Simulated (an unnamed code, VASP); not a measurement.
**Two plane-wave programs on NiO**

```xyz
4
Lattice="-2.0970 -4.1939 -2.0970 -2.0970 0.0000 -2.0970 2.0970 0.0000 -2.0970" Properties=species:S:1:pos:R:3 pbc="T T T"
Ni    0.0000    0.0000    0.0000
Ni    0.0000   -2.0970   -2.0970
O     0.0000    0.0000   -2.0970
O    -2.0970   -2.0970   -2.0970
```

Alike in both runs: task single point; functional PBE; k mesh 5 × 8 × 7; occupations fermi-dirac, width 0.03 eV; collinear spin; Hubbard terms Ni d U = 2.9 eV.

```csv
,VASP,unnamed code
version,VASP 6.6.1,unnamed code
potentials or method,"VASP PAW PBE potentials, release 64 (Ni, O)","PAW, plane waves, scalar-relativistic"
plane-wave cutoff (eV),520,420
valence electrons in the cell,32,48
```

```tsv
	VASP	unnamed code	unnamed code less VASP
pressure (GPa)	3.4	7.8	+4.37
net moment per atom (μB)	1.00	1.00	0.000
size of the moment on the site where the two differ most (μB)	1.71	1.65	-0.058
```

Site moments also hang on the region over which each program counts them. The programs project onto different local orbitals, so the same U acts differently, and such runs can settle in different states. VASP's potentials hold 32 valence electrons a cell and the unnamed code's 48, so a difference there can come from the potentials and not from the codes.
